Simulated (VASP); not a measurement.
ErBRh, 3 atoms in the cell. It takes space group P-6m2 (No. 187, hexagonal). The conventional cell has a = 3.676 Å, b = 3.676 Å, c = 4.112 Å, α = 90.00°, β = 90.00°, γ = 120.00°. Er (site symmetry -6m2) has 6 B at 2.95 Å and 6 Rh at 2.95 Å and 6 Er at 3.68 Å within 3.9 Å. Within 2.8 Å of B (site symmetry -6m2) lie 3 Rh at 2.12 Å. Rh (site symmetry -6m2) has 3 B at 2.12 Å within 2.8 Å. The cell was generated, and may not be a known phase.

* Program: VASP 6.6.1
* Task: single point
* Functional: PBE
* Potentials or basis: VASP PAW PBE potentials, release 64 (Er, B, Rh_pv)
* Cutoff: 690 eV
* k mesh: 12 × 12 × 12
* Occupations: gaussian, width 0.1 eV
* Spin: no spin polarisation
* Dipole correction: no
* Second try: not_converged
* Further INCAR settings: ALGO = All; EDIFF = 1e-06; NBANDS = 27

Potentials or basis: VASP PAW PBE potentials, release 64 (Er, B, Rh_pv).

Command:

```sh
$ cat potpaw_PBE.64/Er/POTCAR potpaw_PBE.64/B/POTCAR potpaw_PBE.64/Rh_pv/POTCAR > POTCAR
$ mpirun -np 4 vasp_std > vasp.out
```

Hardware: 4 MPI ranks on Intel(R) Xeon(R) 6975P-C (Granite Rapids), on a shared host.

**Question.** Estimate the wall time of this run.

**Answer.** Run time: 2.1 min on 4 MPI ranks on Intel(R) Xeon(R) 6975P-C (Granite Rapids), with other jobs on the host, peak memory 0.65 GiB a rank. Counts: scf iterations 77, k points 133.
